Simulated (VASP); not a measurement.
Here is a VASP 6.6.1 calculation.

File INCAR:

```
ALGO = Normal
EDIFF = 1E-7
EDIFFG = -0.08
ENCUT = 500
GGA = PE
GGA_COMPAT = F
IBRION = 2
ISIF = 3
ISMEAR = 0
LASPH = T
LCHARG = F
LREAL = F
LWAVE = F
NELM = 120
NELMIN = 4
NSW = 36
PREC = Accurate
SIGMA = 0.2
```

The input KPOINTS:

```
k-points
0
Gamma
  4 4 3
```

POSCAR

```
Si2Ge
1.0
    4.3234510100      0.0000000000      0.0000000000
   -2.1617255000      3.7442184100      0.0000000000
    0.0000000000      0.0000000000      5.2727236800
Si Ge
4 2
Direct
    0.0000000000      0.0000000000      0.5000000000
    0.0000000000      0.0000000000      0.0000000000
    0.6666666700      0.3333333300      0.2500000000
    0.3333333300      0.6666666700      0.7500000000
    0.6666666700      0.3333333300      0.7500000000
    0.3333333300      0.6666666700      0.2500000000
```

Potentials or basis: VASP PAW PBE potentials, release 64 (Si, Ge_d).

Command:

```sh
$ cat potpaw_PBE.64/Si/POTCAR potpaw_PBE.64/Ge_d/POTCAR > POTCAR
$ mpirun -np 1 vasp_std > vasp.out
```

(1) What does it give for the space group after relaxing (to 0.1 Å)?

(2) What does it give for the band gap on the k mesh?

Answers

(1) P6_3/mmc (No. 194).

(2) zero (bands 22 and 23 overlap by 3.45 eV).

Caveat: the k points lie up to 0.40 Å⁻¹ apart in the final cell, too coarse for converged energies and pressures of a metal.

Cost: the PBE cell relaxation behind this (6 atoms in its input) took 47 s (wall time) on one MPI rank of Intel Xeon 8481C. The host was shared, so the time is rough.
